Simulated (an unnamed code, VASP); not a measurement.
MgHgO2: VASP beside the unnamed code

The input INCAR:

```
SYSTEM = MgHgO2
  PREC = Accurate
  ENCUT = 520
  EDIFF = 1E-7
  ISMEAR = -1
  SIGMA = 0.02
  LREAL = .False.
  LASPH = .True.
  NELM = 80
  ALGO = Normal
  ISIF = 2
  LWAVE = .False.
  LCHARG = .False.
  GGA = PE
  NBANDS = 21
```

KPOINTS

```
Automatic mesh
0
Gamma
  6 6 4
  0 0 0
```

POSCAR

```
MgHgO2
1.0
    3.4471657121      0.0000000000      0.0000000000
    0.0000000000      3.4471657121      0.0000000000
    0.0000000000      0.0000000000      5.0534841251
Mg O Hg
1 2 1
Direct
    0.0000000000      0.0000000000      0.0000000000
    0.0000000000      0.5000000000      0.2015469214
    0.5000000000      0.0000000000      0.7984530786
    0.5000000000      0.5000000000      0.5000000000
```

Input for the unnamed code:

```yaml
crystal:
  lattice:
    - [3.4471657121, 0.0, 0.0]
    - [0.0, 3.4471657121, 0.0]
    - [0.0, 0.0, 5.0534841251]
  atoms:
    - { symbol: Mg, position: [0.0, 0.0, 0.0] }
    - { symbol: O, position: [0.0, 0.5, 0.2015469214] }
    - { symbol: Hg, position: [0.5, 0.5, 0.5] }
    - { symbol: O, position: [0.5, 0.0, 0.7984530786] }
kpoints:
  mp_grid: { grid: [6, 6, 4] }
hamiltonian:
  xc: pbe
scf:
  occupations: { method: fermi_dirac, width: 0.02 }
  n_extra_bands: 5
output:
  forces: true
  stress: true
  eigenvalues: true
```

Alike in both runs: task single point; functional PBE; k mesh 6 × 6 × 4; occupations fermi-dirac, width 0.02 eV; no spin polarisation.

|  | VASP | unnamed code |
| --- | --- | --- |
| version | VASP 6.6.1 | unnamed code |
| potentials or method | VASP PAW PBE potentials, release 64 (Mg, O, Hg) | plane waves, PAW |
| plane-wave cutoff (eV) | 520 | 420 |
| valence electrons in the cell | 26 | 42 |

|  | VASP | unnamed code | unnamed code less VASP |
| --- | --- | --- | --- |
| pressure (GPa) | 0.3 | 0.0 | -0.34 |
| rms of the force components (eV/Å) | 0.040 | 0.000 | -0.0400 |

VASP's potentials hold 26 valence electrons a cell and the unnamed code's 42, so a difference there can come from the potentials and not from the codes.

Neither program's run includes spin-orbit coupling.

How long it took:

- unnamed code: 2 s of wall time on 2 threads of an Arm Neoverse V1, started by `dft run input.yaml --threads 2 --pin off --max-ram 2764MiB --backend cpu --events-out ev --progress --plain --runs-dir out`.

Each time is that of a single run on a shared host, so it is rough. A run may also have computed things that aren't shown. The unnamed code was a development build. These times show the scale of the cost.
